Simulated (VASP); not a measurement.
Set up this calculation in VASP 6.6.1, as the native input.

* Task: single point
* Functional: r2SCAN
* Potentials or basis: VASP PAW PBE potentials, release 64 (I)
* Cutoff: 550 eV
* k mesh: 9 × 9 × 9
* Occupations: fermi-dirac, width 0.05 eV
* Spin: no spin polarisation
* Dipole correction: no
* Further INCAR settings: ALGO = Normal; EDIFF = 1e-06; NBANDS = 10

The system is I.

```
CELL_PARAMETERS angstrom
0.00000 2.21739 3.32809
2.21793 0.00000 3.32809
2.21793 2.21739 0.00000
ATOMIC_POSITIONS crystal
I 0.00000 0.00000 0.00000
```

These files were run (other wordings do the same):

POSCAR

```
I
1.0
    0.0000000000      2.2173875629      3.3280922204
    2.2179269889      0.0000000000      3.3280922204
    2.2179269889      2.2173875629      0.0000000000
I
1
Direct
    0.0000000000      0.0000000000      0.0000000000
```

INCAR.step1

```
PREC = Accurate
ENCUT = 550
ISMEAR = -1
SIGMA = 0.05
LREAL = F
LASPH = T
NELM = 120
NBANDS = 10
GGA = PE
ALGO = Normal
EDIFF = 1E-5
LWAVE = T
LCHARG = F
GGA_COMPAT = F
```

INCAR.step2

```
PREC = Accurate
ENCUT = 550
EDIFF = 1E-6
ISMEAR = -1
SIGMA = 0.05
LREAL = F
LASPH = T
NELM = 120
ALGO = Normal
ISIF = 2
LWAVE = F
LCHARG = F
METAGGA = R2SCAN
LMIXTAU = T
NBANDS = 10
ISTART = 1
GGA_COMPAT = F
```

KPOINTS

```
Automatic mesh
0
Gamma
  9 9 9
```

Potentials or basis: VASP PAW PBE potentials, release 64 (I).

Run with:

```sh
$ cat potpaw_PBE.64/I/POTCAR > POTCAR
$ cp INCAR.step1 INCAR
$ mpirun -np 1 vasp_std > vasp.out
$ cp INCAR.step2 INCAR
$ mpirun -np 1 vasp_std > vasp.out
```

Results of the run:

```
Pressure               : 4.9 GPa
Band gap on the k mesh : zero (an odd number of electrons rules out a gap without spin polarisation)
```

Caveat: the cell stands under pressure; the PAW data sets were made with another functional, which shifts forces and pressure a little; spin-orbit coupling is left out, which moves the levels of the heavy elements; an odd number of electrons without spin polarisation forces a metal; a magnetic or distorted state may lie lower.

Wall time 99 s on 1 thread of Intel(R) Xeon(R) Platinum 8259CL CPU @ 2.50GHz (Skylake/Cascade Lake), with other jobs on the host, peak memory 0.19 GiB.
